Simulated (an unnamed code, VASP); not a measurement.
## One calculation of Br, two programs

```xyz
4
Lattice="3.3632 -2.3226 0.0000 3.3632 2.3226 0.0000 0.0000 0.0000 8.7023" Properties=species:S:1:pos:R:3 pbc="T T T"
Br    3.3632    0.6266    3.3948
Br    3.3632    1.6959    7.7459
Br    3.3632   -0.6266    5.3075
Br    3.3632   -1.6959    0.9564
```

Alike in both runs: functional HSE06; k mesh 4 × 4 × 2; occupations fermi-dirac, width 0.05 eV; no spin polarisation.

```csv
,VASP,unnamed code
version,VASP 6.6.1,unnamed code
potentials or method,"VASP PAW PBE potentials, release 64 (Br)",unnamed-code PAW
plane-wave cutoff (eV),520,420
valence electrons in the cell,28,28
task,single point,band structure
```

|  | VASP | unnamed code | unnamed code less VASP |
| --- | --- | --- | --- |
| gap on the k mesh at the Fermi level (eV) | 3.10 | 3.10 | +0.001 |
| least direct gap on the mesh (eV) | 3.22 | 3.22 | +0.002 |
| pressure (GPa) | 0.8 | 0.8 | +0.06 |
| traceless stress, the component that is largest in VASP (GPa) | -0.24 | -0.24 | -0.001 |
| rms of the force components (eV/Å) | 0.091 | 0.103 | +0.0125 |

Atom by atom the forces differ by 0.013 eV/Å (rms over components). With one functional, cell and mesh, what is left measures potentials, basis and numerics.

Cost of the runs:

- unnamed code: 208 s of wall time on 2 threads of an Arm Neoverse V1, started by `dft run input.yaml --threads 2 --pin off --max-ram 5632MiB --backend cpu --events-out ev --progress --plain --runs-dir out`.

Each time is that of a single run on a host shared with other jobs, which can slow it. A run may also have computed things that aren't shown. The unnamed code was a development build. These times show the scale of the cost.
